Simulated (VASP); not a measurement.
Set up this calculation in VASP 6.6.1, as the native input.

| Property | Result |
| --- | --- |
| Task | single point |
| Functional | PBEsol |
| Potentials or basis | VASP PAW PBE potentials, release 64 (B, As, Al) |
| Cutoff | 500 eV |
| k mesh | 4 × 4 × 2 |
| Occupations | gaussian, width 0.01 eV |
| Spin | no spin polarisation |
| Dipole correction | no |
| Further INCAR settings | ALGO = Normal; EDIFF = 1e-06; NBANDS = 16 |

The structure of AlBAs2 lies in POSCAR:

```
AlBAs2
1.0
    3.6608835434      0.0000000000      0.0000000000
    0.0000000000      3.6608835434      0.0000000000
    0.0000000000      0.0000000000      5.4129837993
B As Al
1 2 1
Direct
    0.0000000000      0.0000000000      0.0000000000
    0.0000000000      0.5000000000      0.2128693898
    0.5000000000      0.0000000000      0.7871306102
    0.5000000000      0.5000000000      0.5000000000
```

One way to write it, as run:

INCAR

```
PREC = Accurate
ENCUT = 500
EDIFF = 1E-6
ISMEAR = 0
SIGMA = 0.01
LREAL = F
LASPH = T
NELM = 120
ALGO = Normal
ISIF = 2
LWAVE = F
LCHARG = F
GGA = PS
NBANDS = 16
GGA_COMPAT = F
```

KPOINTS

```
regular mesh
0
Gamma
  4 4 2
```

Potentials or basis: VASP PAW PBE potentials, release 64 (B, As, Al).

Run with:

```console
$ cat potpaw_PBE.64/B/POTCAR potpaw_PBE.64/As/POTCAR potpaw_PBE.64/Al/POTCAR > POTCAR
$ mpirun -np 1 vasp_std > vasp.out
```

Results of the run:

* Pressure: -0.1 GPa
* Largest force: 0.232 eV/Å
* Band gap on the k mesh: 0.61 eV, direct

Caveat: the k points lie up to 0.58 Å⁻¹ apart; the PAW data sets were made with another functional, which shifts forces and pressure a little.

Wall time 30 s on 1 thread of AMD EPYC 7R13, on a shared host, peak memory 0.15 GiB.
